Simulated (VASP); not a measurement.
# GaSbAs2 (P-4m2) in VASP: further runs, part 3 of 3

VASP 6.6.1. Earlier steps stand in the parts before.

## Step 6: Single point, PBE

This run uses another cell than the first one, of 22.68 Å³/atom, 0.799 times its volume.

INCAR reads:

```
SYSTEM = GaSbAs2
PREC = Accurate
ENCUT = 520
EDIFF = 1E-7
ISMEAR = -1
SIGMA = 0.15
LREAL = .False.
LASPH = .True.
NELM = 100
ALGO = Normal
ISIF = 2
LWAVE = .False.
LCHARG = .True.
GGA = PE
LELF = .True.
LVHAR = .True.
NBANDS = 22
```

KPOINTS reads:

```
regular mesh
0
Gamma
  12 12 6
  0 0 0
```

POSCAR reads:

```
GaSbAs2
1.0
    3.6824436895      0.0000000000      0.0000000000
    0.0000000000      3.6824436895      0.0000000000
    0.0000000000      0.0000000000      6.6896887450
Ga Sb As
1 1 2
Direct
    0.5000000000      0.5000000000      0.0000000000
    0.0000000000      0.0000000000      0.5000000000
    0.5000000000      0.0000000000      0.7832077770
    0.0000000000      0.5000000000      0.2167922230
```

Potentials or basis: VASP PAW PBE potentials, release 64 (Ga_d, Sb, As).

The run is started by

```sh
$ cat potpaw_PBE.64/Ga_d/POTCAR potpaw_PBE.64/Sb/POTCAR potpaw_PBE.64/As/POTCAR > POTCAR
$ mpirun -np 1 vasp_std > vasp.out
```

OUTCAR:

```text
SYSTEM = GaSbAs2
   PREC = Accurate
   ENCUT = 520
   EDIFF = 1E-7
   ISMEAR = -1
   LREAL = .False.
   LASPH = .True.
   NELM = 100
   ISIF = 2
   GGA = PE

 ion  position               nearest neighbor table
   1  0.500  0.500  0.000-   3 2.34   4 2.34   3 2.34   4 2.34
   2  0.000  0.000  0.500-   3 2.64   4 2.64   4 2.64   3 2.64
   3  0.500  0.000  0.783-   1 2.34   1 2.34   2 2.64   2 2.64
   4  0.000  0.500  0.217-   1 2.34   1 2.34   2 2.64   2 2.64

  LATTYP: Found a simple tetragonal cell.
 ALAT       =     3.6824436895
 C/A-ratio  =     1.8166438672

  Lattice vectors:

 A1 = (   3.6824436895,   0.0000000000,   0.0000000000)
 A2 = (   0.0000000000,   3.6824436895,   0.0000000000)
 A3 = (   0.0000000000,   0.0000000000,   6.6896887450)

Analysis of symmetry for initial positions (statically):
=====================================================================
 Subroutine PRICEL returns:
 Original cell was already a primitive cell.

 Routine SETGRP: Setting up the symmetry group for a
 simple tetragonal supercell.

 Subroutine GETGRP returns: Found  8 space group operations
 (whereof  8 operations were pure point group operations)
 out of a pool of 16 trial point group operations.

The static configuration has the point symmetry D_2d.

Analysis of symmetry for dynamics (positions and initial velocities):
=====================================================================
 Subroutine PRICEL returns:
 Original cell was already a primitive cell.

 Routine SETGRP: Setting up the symmetry group for a
 simple tetragonal supercell.

 Subroutine GETGRP returns: Found  8 space group operations
 (whereof  8 operations were pure point group operations)
 out of a pool of 16 trial point group operations.

The dynamic configuration has the point symmetry D_2d.

 Subroutine INISYM returns: Found  8 space group operations
 (whereof  8 operations are pure point group operations),
 and found     1 'primitive' translations

----------------------------------------------------------------------------------------

                                     Primitive cell

  volume of cell :      90.7148

  direct lattice vectors                    reciprocal lattice vectors
     3.682443689  0.000000000  0.000000000     0.271558803  0.000000000  0.000000000
     0.000000000  3.682443689  0.000000000     0.000000000  0.271558803  0.000000000
     0.000000000  0.000000000  6.689688745     0.000000000  0.000000000  0.149483786

  length of vectors
     3.682443689  3.682443689  6.689688745     0.271558803  0.271558803  0.149483786

  position of ions in fractional coordinates (direct lattice)
     0.500000000  0.500000000  0.000000000
     0.000000000  0.000000000  0.500000000
     0.500000000  0.000000000  0.783207777
     0.000000000  0.500000000  0.216792223

  ion indices of the primitive-cell ions
   primitive index   ion index
                 1           1
                 2           2
                 3           3
                 4           4

----------------------------------------------------------------------------------------

 KPOINTS: regular mesh

Automatic generation of k-mesh.
 Grid dimensions read from file:
 generate k-points for:   12   12    6

 Generating k-lattice:

  Cartesian coordinates                     Fractional coordinates (reciprocal lattice)
     0.022629900  0.000000000  0.000000000     0.083333333  0.000000000  0.000000000
     0.000000000  0.022629900  0.000000000     0.000000000  0.083333333  0.000000000
     0.000000000  0.000000000  0.024913964     0.000000000  0.000000000  0.166666667

  Length of vectors
     0.022629900  0.022629900  0.024913964

  Shift w.r.t. Gamma in fractional coordinates (k-lattice)
     0.000000000  0.000000000  0.000000000

 Subroutine IBZKPT returns following result:
 ===========================================

 Found    112 irreducible k-points:

 Following reciprocal coordinates:
            Coordinates               Weight
  0.000000  0.000000  0.000000      1.000000
  0.083333  0.000000  0.000000      4.000000
  0.166667  0.000000  0.000000      4.000000
  0.250000  0.000000  0.000000      4.000000
  0.333333  0.000000  0.000000      4.000000
  0.416667  0.000000  0.000000      4.000000
[... 16 lines left out ...]
  0.333333  0.333333  0.000000      4.000000
  0.416667  0.333333  0.000000      8.000000
 [... further k-points ...]
   k-points           NKPTS =    112   k-points in BZ     NKDIM =    112   number of bands    NBANDS=     22
   number of dos      NEDOS =    301   number of ions     NIONS =      4
   total plane-waves  NPLWV =  39200
   dimension x,y,z NGX =    28 NGY =   28 NGZ =   50
   dimension x,y,z NGXF=    56 NGYF=   56 NGZF=  100
   ions per type =               1   1   2
   NGX,Y,Z   is equivalent  to a cutoff of  12.64, 12.64, 12.43 a.u.
   NGXF,Y,Z  is equivalent  to a cutoff of  25.28, 25.28, 24.85 a.u.
 SYSTEM =  GaSbAs2
   PREC   = accura    normal or accurate (medium, high low for compatibility)
   ISTART =      0    job   : 0-new  1-cont  2-samecut
   ICHARG =      2    charge: 1-file 2-atom 10-const
   ISPIN  =      1    spin polarized calculation?
   LNONCOLLINEAR =      F non collinear calculations
   LSORBIT =      F    spin-orbit coupling
   LASPH  =      T    aspherical Exc in radial PAW
   ENCUT  =  520.0 eV  38.22 Ry    6.18 a.u.   6.85  6.85 12.44*2*pi/ulx,y,z
   NELM   =    100;   NELMIN=  2; NELMDL= -5     # of ELM steps
   EDIFF  = 0.1E-06   stopping-criterion for ELM
   LREAL  =      F    real-space projection
   EDIFFG = 0.1E-05   stopping-criterion for IOM
   NSW    =      0    number of steps for IOM
   IBRION =     -1    ionic relax: 0-MD 1-quasi-New 2-CG
   NFREE  =      0    steps in history (QN), initial steepest desc. (CG)
   ISIF   =      2    stress and relaxation
   ISYM   =      2    0-nonsym 1-usesym 2-fastsym
   POTIM  = 0.5000    time-step for ionic-motion
   TEBEG  =    0.0;   TEEND  =   0.0 temperature during run
   PSTRESS=    0.0 pullay stress
   NELECT =      28.0000    total number of electrons
   NUPDOWN=      -1.0000    fix difference up-down
   EMIN   =  10.00;   EMAX   =-10.00  energy-range for DOS
   EFERMI =   0.00;   METHOD = LEGACY
   ISMEAR =    -1;   SIGMA  =   0.15  broadening in eV -4-tet -1-fermi 0-gaus
   EFERMI_NEDOS =   21; number of points for ismear=-14 and -15
   IALGO  =     38    algorithm
   IMIX   =      4    mixing-type and parameters
     AMIX     =   0.40;   BMIX     =  1.00
     AMIX_MAG =   1.60;   BMIX_MAG =  1.00
  volume/ion in A,a.u.               =      22.68       153.04
  Fermi-wavevector in a.u.,A,eV,Ry     =   1.106373  2.090741 16.654356  1.224061
  Thomas-Fermi vector in A             =   2.242873
   LORBIT       =      0    0 simple, 1 ext, 2 COOP (PROOUT), +10 PAW based schemes
   GGA     = PE    functional components
   LHFCALC =     F    Hartree Fock is set to
   AEXX    =    0.0000 exact exchange contribution
   IVDW    =     0    specifies the selected vdW correction
   LEPSILON=     F    determine dielectric tensor
   LRPA    =     F    only Hartree local field effects (RPA)
 non-spin polarized calculation
  energy-cutoff  :      520.00
  volume of cell :       90.71
 maximum number of plane-waves:      2472
 NGX is ok and might be reduce to    28
   NGX = 13   NGY = 13   NGZ = 25

 number of electron      27.9999992 magnetization

 Free energy of the ion-electron system (eV)
  ---------------------------------------------------
  ext. energy  EPLUGINS =         0.00000000
  ---------------------------------------------------
  free energy    TOTEN  =       -15.15321171 eV

  energy without entropy =      -15.00428871  energy(sigma->0) =      -15.07875021

 E-fermi :   6.1339     XC(G=0):  -9.9235

 val. band max:        6.1300346346   @ k =   0.2500   0.2500   0.1667
 cond. band min:       6.1396974511   @ k =   0.4167   0.0833   0.3333
 fundamental gap:      0.0096628165
 Fermi energy:         6.1339468983

 k-point     1 :       0.0000    0.0000    0.0000
  band No.  band energies     occupation
      1      -9.2974      2.00000
      2      -9.1676      2.00000
      3      -9.1676      2.00000
      4      -9.1174      2.00000
      5      -9.0686      2.00000
      6      -8.0642      2.00000
[... 574 lines left out ...]
      6      -5.7105      2.00000
[... 14 lines left out ...]
     21      13.4523      0.00000
     22      13.8979      0.00000

 [... further k-points ...]

------------------------ aborting loop because EDIFF is reached ----------------------------------------

  FORCE on cell =-STRESS in cart. coord.  units (eV):
  Direction    XX          YY          ZZ          XY          YZ          ZX
  --------------------------------------------------------------------------------------
  -------------------------------------------------------------------------------------
  Total        8.6043853      8.6043853      8.6884882      0.0000000      0.0000000      0.0000000
  in kB      151.9680494    151.9680494    153.4534507      0.0000000      0.0000000      0.0000000
  external PRESSURE =     152.4631832 kB  Pullay stress =       0.0000000 kB

 VOLUME and BASIS-vectors are now :
 -----------------------------------------------------------------------------
  energy-cutoff  :      520.00
  volume of cell :       90.71
      direct lattice vectors                 reciprocal lattice vectors
     3.682443689  0.000000000  0.000000000     0.271558803  0.000000000  0.000000000
     0.000000000  3.682443689  0.000000000     0.000000000  0.271558803  0.000000000
     0.000000000  0.000000000  6.689688745     0.000000000  0.000000000  0.149483786

 POSITION                                       TOTAL-FORCE (eV/Angst)
 -----------------------------------------------------------------------------------
      1.84122      1.84122      0.00000         0.000000      0.000000      0.000000
      0.00000      0.00000      3.34484         0.000000     -0.000000      0.000000
      1.84122      0.00000      5.23942         0.000000     -0.000000      0.006706
      0.00000      1.84122      1.45027         0.000000     -0.000000     -0.006706
 -----------------------------------------------------------------------------------
    total drift:                                0.000000      0.000000     -0.000000

  FREE ENERGIE OF THE ION-ELECTRON SYSTEM (eV)
  ---------------------------------------------------
  free  energy   TOTEN  =       -15.1532117087 eV

  energy  without entropy=      -15.0042887057  energy(sigma->0) =      -15.07875021
```

stdout:

```text
POSCAR found type information on POSCAR GaSbAs
 POSCAR found :  3 types and       4 ions
 scaLAPACK will be used
 LDA part: xc-table for (Slater+PW92), standard interpolation
 POSCAR, INCAR and KPOINTS ok, starting setup
 FFT: planning ... GRIDC
 FFT: planning ... GRID_SOFT
 FFT: planning ... GRID
 WAVECAR not read
 entering main loop
```

Wall time 3.7 min (1 thread of Intel Xeon Platinum 8488C (Sapphire Rapids), shared host); peak memory 0.36 GiB.

Results:

- Free energy: -15.1532 eV
- Pressure: 15.2 GPa
- Largest force: 0.007 eV/Å
- Band gap on the k mesh: zero (band 14 reaches 7.42 eV, above the bottom of band 15 at 5.00 eV)

Forces on the atoms (eV/Å):
```
Ga   0.000  0.000  0.000
Sb   0.000  0.000  0.000
As   0.000  0.000  0.007
As   0.000  0.000 -0.007
```

Levels at points of the mesh, in eV from the Fermi level:
```csv
k point,band 11,band 12,band 13,band 14,band 15,band 16,band 17,band 18
"(0.00, 0.00, 0.00)",-2.80,-2.11,-0.46,-0.46,1.37,1.68,1.68,2.07
"(0.50, 0.00, 0.00)",-5.38,-1.31,-1.15,0.96,1.81,2.09,2.91,3.16
"(0.50, 0.50, 0.00)",-4.56,-4.56,-4.03,-1.55,-0.76,-0.76,0.65,5.39
"(0.00, 0.00, 0.50)",-2.04,-1.96,-1.96,1.22,1.39,2.25,2.66,3.56
"(0.50, 0.00, 0.50)",-3.40,-2.24,-1.28,-1.27,-1.13,2.89,3.29,3.72
"(0.50, 0.50, 0.50)",-4.88,-4.88,-4.34,0.23,0.88,0.88,2.23,2.77
```

Caveat: spin-orbit coupling is left out, which moves the levels of the heavy elements.

## Step 7: Summary

| cell | k mesh | smearing | gap on the mesh (eV) | pressure (GPa) | largest force (eV/Å) |
| --- | --- | --- | --- | --- | --- |
| a = 4.142, b = 4.142, c = 6.614 Å, 4 atoms | 10 × 10 × 6 | fermi-dirac 0.15 eV | none | 0.9 | 0.01 |
| a = 4.195, b = 4.195, c = 6.581 Å, 4 atoms | 10 × 10 × 6 | gaussian 0.1 eV | none | 0.1 | 0.01 |
| a = 4.189, b = 4.189, c = 6.600 Å, 4 atoms | 10 × 10 × 6 | fermi-dirac 0.15 eV | none | 0.1 | 0.01 |
| a = 4.233, b = 4.233, c = 6.592 Å, 4 atoms | 10 × 10 × 6 | fermi-dirac 0.15 eV | none | -0.7 | 0.01 |
| a = 3.682, b = 3.682, c = 6.690 Å, 4 atoms | 12 × 12 × 6 | fermi-dirac 0.15 eV | none | 15.2 | 0.01 |

Alike in all rows: task single point; level PBE; potentials or basis VASP PAW PBE potentials, release 64 (Ga_d, Sb, As); no spin polarisation; cutoff (eV) 520.

Caveats: spin-orbit coupling is left out, which moves the levels of the heavy elements.

Absolute energies hang on the potentials; compare differences alone.
